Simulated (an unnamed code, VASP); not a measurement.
Hf in VASP and in the unnamed code

The input INCAR:

```
PREC = Accurate ; ENCUT = 520
EDIFF = 1E-6 ; ISMEAR = 1
SIGMA = 0.2 ; LREAL = F
LASPH = T ; NELM = 80
ALGO = Normal ; ISIF = 2
LWAVE = F ; LCHARG = T
GGA = CA ; LELF = T
LVHAR = T ; NBANDS = 17
```

Contents of KPOINTS:

```
regular mesh
0
Gamma
  12 12 7
```

POSCAR

```
Hf
1.0
    3.1183974891      0.0000000000      0.0000000000
   -1.5591987445      2.7006114446      0.0000000000
    0.0000000000      0.0000000000      4.9475473504
Hf
2
Direct
    0.3333333333      0.6666666667      0.2500000000
    0.6666666667      0.3333333333      0.7500000000
```

Input for the unnamed code:

```yaml
crystal:
  lattice:
    - [3.1183974891, 0.0, 0.0]
    - [-1.5591987445, 2.7006114446, 0.0]
    - [0.0, 0.0, 4.9475473504]
  atoms:
    - { symbol: Hf, position: [0.3333333333, 0.6666666667, 0.25] }
    - { symbol: Hf, position: [0.6666666667, 0.3333333333, 0.75] }
hamiltonian:
  xc: lda
  pseudopotentials:
    kind: paw
    paw:
      Hf: "pseudopotentials/Hf.paw"
basis:
  ecutwfc: 420
  fft_grid_basis: typed
kpoints:
  mp_grid: { grid: [12, 12, 7], shift: [0, 0, 0] }
magnetization:
  spin_polarized: false
scf:
  occupations: { method: cold, width: 0.2 }
  lower_state_search: "off"
output:
  stress: true
  write_density: true
  write_potential: true
  elf: true
  volumetric_format: npy
```

Alike in both runs: task single point; functional LDA; k mesh 12 × 12 × 7; no spin polarisation.

|  | VASP | unnamed code |
| --- | --- | --- |
| version | VASP 6.6.1 | unnamed code |
| potentials or method | VASP PAW LDA potentials, release 64 (Hf_pv), cutoff 520 eV | plane waves (420 eV) with PAW, scalar-relativistic |
| occupations | methfessel-paxton of order 1, width 0.2 eV | cold, width 0.2 eV |
| valence electrons in the cell | 20 | 52 |

VASP gave:

- pressure (GPa): 0.1
- traceless stress, the component that is largest in VASP (GPa): -0.19

**Question.** What did the unnamed code give for the same quantities?

**Answer.** Pressure (GPa): 0.0; traceless stress, the component that is largest in VASP (GPa): -0.01.

LDA's correlation is that of Perdew and Zunger in VASP and of Perdew and Wang (1992) in the unnamed code. VASP's potentials hold 20 valence electrons a cell and the unnamed code's 52, so a difference there can come from the potentials and not from the codes.

Neither program's run includes spin-orbit coupling.

How long it took:

|  | VASP | unnamed code |
| --- | --- | --- |
| wall time | not given | 2.6 s |
| run on | 1 core | 2 threads |
| processor | Intel Xeon 6975P-C (Granite Rapids) | Arm Neoverse V2 |
| launch command | `mpirun -np 1 vasp_std > vasp.out` | `dft run input.yaml --threads 2 --pin off --max-ram 5120MiB --backend cpu --events-out ev --progress --plain --runs-dir out` |

Each time is that of a single run on a shared host, so it is rough. A run may also have computed things that aren't shown. The unnamed code was a development build.
